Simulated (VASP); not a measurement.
A run of VASP 6.6.1 is set up as follows.

Contents of INCAR:

```
  ALGO = Normal
  EDIFF = 1E-6
  ENCUT = 600
  GGA = PS
  GGA_COMPAT = F
  ISIF = 2
  ISMEAR = 0
  LASPH = T
  LCHARG = T
  LELF = T
  LREAL = F
  LVHAR = T
  LWAVE = F
  NBANDS = 11
  NELM = 120
  PREC = Accurate
  SIGMA = 0.02
```

KPOINTS

```
k-points
0
Gamma
  6 6 6
```

File POSCAR:

```
MgS
1.0
    0.0000000000      2.7974445212      2.8426557458
    2.7974445212      0.0000000000      2.8426557458
    2.7974445212      2.7974445212      0.0000000000
Mg S
1 1
Direct
    0.0000000000      0.0000000000      0.0000000000
    0.2500000000      0.2500000000      0.2500000000
```

Potentials or basis: VASP PAW PBE potentials, release 64 (Mg, S).

Command:

```bash
$ cat potpaw_PBE.64/Mg/POTCAR potpaw_PBE.64/S/POTCAR > POTCAR
$ mpirun -np 1 vasp_std > vasp.out
```

(1) Estimate the band gap on the k mesh.

(2) Predict the pressure.

## Answers

(1) 3.38 eV.

(2) 0.8 GPa.

Caveat: the cell differs from its parent crystal (strained cell); the PAW data sets were made with another functional, which shifts forces and pressure a little.

Run time: the PBEsol single point behind this (2 atoms in its input) took 14 s on one MPI rank of Intel Xeon 8481C. The host was shared, so the time is rough.
